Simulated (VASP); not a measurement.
LiNbO3:

```
Li Nb O
1.0
     2.59475    1.49808    4.67149
    -2.59475    1.49808    4.67149
     0.00000   -2.99616    4.67149
Li Nb O
2 2 6
Direct
  0.28160 0.28160 0.28160
  0.78160 0.78160 0.78160
  0.00045 0.00045 0.00045
  0.50045 0.50045 0.50045
  0.11044 0.35817 0.72115
  0.72115 0.11044 0.35817
  0.35817 0.72115 0.11044
  0.22115 0.85817 0.61044
  0.85817 0.61044 0.22115
  0.61044 0.22115 0.85817
```

```yaml
Program: VASP 6.6.1
Task: relaxation of cell and atoms
Functional: PBEsol
Potentials_or_basis: VASP PAW PBE potentials, release 64 (Li_sv, Nb_sv, O)
Cutoff: 600 eV
k_mesh: 6 × 6 × 6
Occupations: fermi-dirac, width 0.02 eV
Spin: no spin polarisation
```

At the start: pressure -5.6 GPa; volume 10.90 Å³/atom.

Task: Where does the relaxation end?

Result: Over 16 steps the energy falls by 7.1 meV/atom and the volume is 10.48 Å³/atom (-3.8 %); space group R3c (No. 161, to 0.1 Å) before and after.

Step by step:
```tsv
step	energy change (eV)	largest force (eV/Å)	pressure (GPa)	volume (Å³)
1	0.0000	0.1768	-5.57	108.95
2	0.0224	0.7668	7.08	103.09
3	-0.0509	0.3533	-0.18	106.23
4	-0.0690	0.0593	0.05	105.26
5	-0.0693	0.0473	0.13	105.09
6	-0.0697	0.0284	-0.27	105.21
7	-0.0697	0.0275	-0.32	105.23
8	-0.0701	0.0173	-0.23	105.16
9	-0.0703	0.0222	-0.02	104.99
10	-0.0704	0.0148	-0.03	104.94
11	-0.0705	0.0124	-0.04	104.81
12	-0.0706	0.0091	-0.04	104.83
13	-0.0706	0.0046	0.08	104.78
14	-0.0706	0.0031	0.06	104.79
15	-0.0706	0.0037	0.06	104.80
16	-0.0706	0.0016	0.01	104.82
```

Final structure:
```
Li Nb O
1.0
     2.56421    1.48045    4.60190
    -2.56421    1.48045    4.60190
     0.00000   -2.96090    4.60190
Li Nb O
2 2 6
Direct
  0.28165 0.28165 0.28165
  0.78165 0.78165 0.78165
  0.99909 0.99909 0.99909
  0.49909 0.49909 0.49909
  0.11017 0.36138 0.71952
  0.71952 0.11017 0.36138
  0.36138 0.71952 0.11017
  0.21952 0.86138 0.61017
  0.86138 0.61017 0.21952
  0.61017 0.21952 0.86138
```

Caveat: the cutoff is under 1.25 times the usual one of these potentials, so pressure, stress and relaxed cells hold a basis-set (Pulay) error; the PAW data sets were made with another functional, which shifts forces and pressure a little.

The PBEsol cell relaxation behind this (10 atoms in its input) needed 47 min on one MPI rank of Intel Xeon Platinum 8259CL (Skylake/Cascade Lake). Launch command: `mpirun -np 1 vasp_std > vasp.out`. The host was shared, so the time is rough.
